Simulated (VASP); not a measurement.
Input of a VASP 6.6.1 run:

File POSCAR:

```
AlGaN2
1.0
    3.0466507372      0.0000000000      0.0000000000
    0.0000000000      3.0466507372      0.0000000000
    0.0000000000      0.0000000000      4.4901955091
Al Ga N
1 1 2
Direct
    0.5000000000      0.5000000000      0.5000000000
    0.0000000000      0.0000000000      0.0000000000
    0.5000000000      0.0000000000      0.7382648100
    0.0000000000      0.5000000000      0.2617351900
```

Contents of INCAR.step1:

```
PREC = Accurate
ENCUT = 1460
ISMEAR = 0
SIGMA = 0.05
LREAL = F
LASPH = T
NELM = 120
NBANDS = 21
GGA = PE
ALGO = Normal
EDIFF = 1E-5
LWAVE = T
LCHARG = F
GGA_COMPAT = F
```

The input INCAR.step2:

```
PREC = Accurate
ENCUT = 1460
EDIFF = 1E-6
ISMEAR = 0
SIGMA = 0.05
LREAL = F
LASPH = T
NELM = 120
ALGO = Normal
ISIF = 2
LWAVE = F
LCHARG = F
METAGGA = R2SCAN
LMIXTAU = T
NBANDS = 21
ISTART = 1
GGA_COMPAT = F
```

KPOINTS

```
Automatic mesh
0
Gamma
  8 8 6
```

Potentials or basis: VASP PAW PBE potentials, release 64 (Al, Ga_d, N_h).

Launch:

```console
$ cat potpaw_PBE.64/Al/POTCAR potpaw_PBE.64/Ga_d/POTCAR potpaw_PBE.64/N_h/POTCAR > POTCAR
$ cp INCAR.step1 INCAR
$ mpirun -np 1 vasp_std > vasp.out
$ cp INCAR.step2 INCAR
$ mpirun -np 1 vasp_std > vasp.out
```

(1) What does it give for the largest force?

(2) Predict the pressure.

(3) What does it give for the band gap on the k mesh?

## Answers

(1) 0.080 eV/Å.

(2) 10.1 GPa.

(3) 3.64 eV.

Caveat: the cell differs from its parent crystal (strain -0.030 along x and y, +0.015 along z); the stress differs along the axes, from 6 to 12 GPa; the PAW data sets were made with another functional, which shifts forces and pressure a little.

The r2SCAN single point behind this (4 atoms in its input) took 9.7 min of wall time on one MPI rank of Intel Xeon Platinum 8259CL (Skylake/Cascade Lake). The host was shared with other jobs.
